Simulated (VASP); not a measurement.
ZrOs:

```
Zr Os
1.0
     0.00000    2.65500    2.65500
     2.65500    0.00000    2.65500
     2.65500    2.65500    0.00000
Zr Os
1 1
Direct
  0.00000 0.00000 0.00000
  0.50000 0.50000 0.50000
```

```yaml
Program: VASP 6.6.1
Task: relaxation of cell and atoms
Functional: PBEsol
Potentials_or_basis: VASP PAW PBE potentials, release 64 (Zr_sv, Os)
Cutoff: 600 eV
k_mesh: 8 × 8 × 8
Occupations: methfessel-paxton, width 0.05 eV
Spin: no spin polarisation
```

At the start: pressure 5.0 GPa; volume 18.72 Å³/atom.

Q: How do energy, volume and symmetry change on relaxing?

A: Over 3 steps the energy falls by 8.2 meV/atom and the volume is 19.26 Å³/atom (+2.9 %); space group Fm-3m (No. 225, to 0.1 Å) before and after.

The path:
```
step  energy change (eV)  largest force (eV/Å)  pressure (GPa)  volume (Å³)
   1              0.0000                0.0000            5.03        37.43
   2              0.0441                0.0000           -8.35        40.70
   3             -0.0163                0.0000           -0.08        38.52
```

Final structure:
```yaml
crystal:
  lattice:
    - [0.00000, 2.68043, 2.68043]
    - [2.68043, 0.00000, 2.68043]
    - [2.68043, 2.68043, 0.00000]
  atoms:
    - { symbol: Zr, position: [0.00000, 0.00000, 0.00000] }
    - { symbol: Os, position: [0.50000, 0.50000, 0.50000] }
```

Caveat: the PAW data sets were made with another functional, which shifts forces and pressure a little.

The PBEsol cell relaxation behind this (2 atoms in its input) took 38 s (wall time) on one MPI rank of Intel Xeon Platinum 8488C (Sapphire Rapids). Launch command: `mpirun -np 1 vasp_std > vasp.out`. The host was shared with other jobs.
